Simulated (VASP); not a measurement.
Set up this calculation in VASP 6.6.1, as the native input.

```
Task                   : single point
Functional             : PBE
Potentials or basis    : VASP PAW PBE potentials, release 64 (Hf_pv, O)
Cutoff                 : 520 eV
k mesh                 : 6 × 6 × 6
Occupations            : fermi-dirac, width 0.02 eV
Spin                   : no spin polarisation
Dipole correction      : no
Further INCAR settings : ALGO = Normal; EDIFF = 1e-06; NBANDS = 56
```

The structure of HfO2 lies in POSCAR:

```
HfO2
1.0
    5.1180000000      0.0000000000      0.0000000000
    0.0000000000      5.1857000000      0.0000000000
   -0.8586630598      0.0000000000      5.2138671406
Hf O
4 8
Direct
    0.2767004774      0.0418817549      0.2081303359
    0.7232995226      0.5418817549      0.2918696641
    0.7232995226      0.9581182451      0.7918696641
    0.2767004774      0.4581182451      0.7081303359
    0.4465505726      0.7583834989      0.4802727126
    0.5534494274      0.2583834989      0.0197272874
    0.5534494274      0.2416165011      0.5197272874
    0.4465505726      0.7416165011      0.9802727126
    0.0726429475      0.3392540273      0.3389441099
    0.9273570525      0.8392540273      0.1610558901
    0.9273570525      0.6607459727      0.6610558901
    0.0726429475      0.1607459727      0.8389441099
```

These files were run (other wordings do the same):

INCAR

```
SYSTEM = HfO2
PREC = Accurate
ENCUT = 520
EDIFF = 1E-6
ISMEAR = -1
SIGMA = 0.02
LREAL = .FALSE.
LASPH = .TRUE.
NELM = 60
ALGO = Normal
ISIF = 2
LWAVE = .FALSE.
LCHARG = .TRUE.
GGA = PE
LVHAR = .TRUE.
NBANDS = 56
KPAR = 4
```

KPOINTS

```
Automatic mesh
0
G
  6 6 6
  0 0 0
```

Potentials or basis: VASP PAW PBE potentials, release 64 (Hf_pv, O).

Command:

```sh
$ cat potpaw_PBE.64/Hf_pv/POTCAR potpaw_PBE.64/O/POTCAR > POTCAR
$ mpirun -np 4 vasp_std > vasp.out
```

Results of the run:

```
Pressure               : 1.7 GPa
Largest force          : 0.079 eV/Å
Band gap on the k mesh : 4.02 eV (least direct gap 4.11 eV)
```

Caveat: spin-orbit coupling is left out, which moves the levels of the heavy elements.

It took 5.4 min on 4 MPI ranks on Intel(R) Xeon(R) Platinum 8259CL CPU @ 2.50GHz (Skylake/Cascade Lake), on a shared host, peak memory 0.54 GiB a rank.
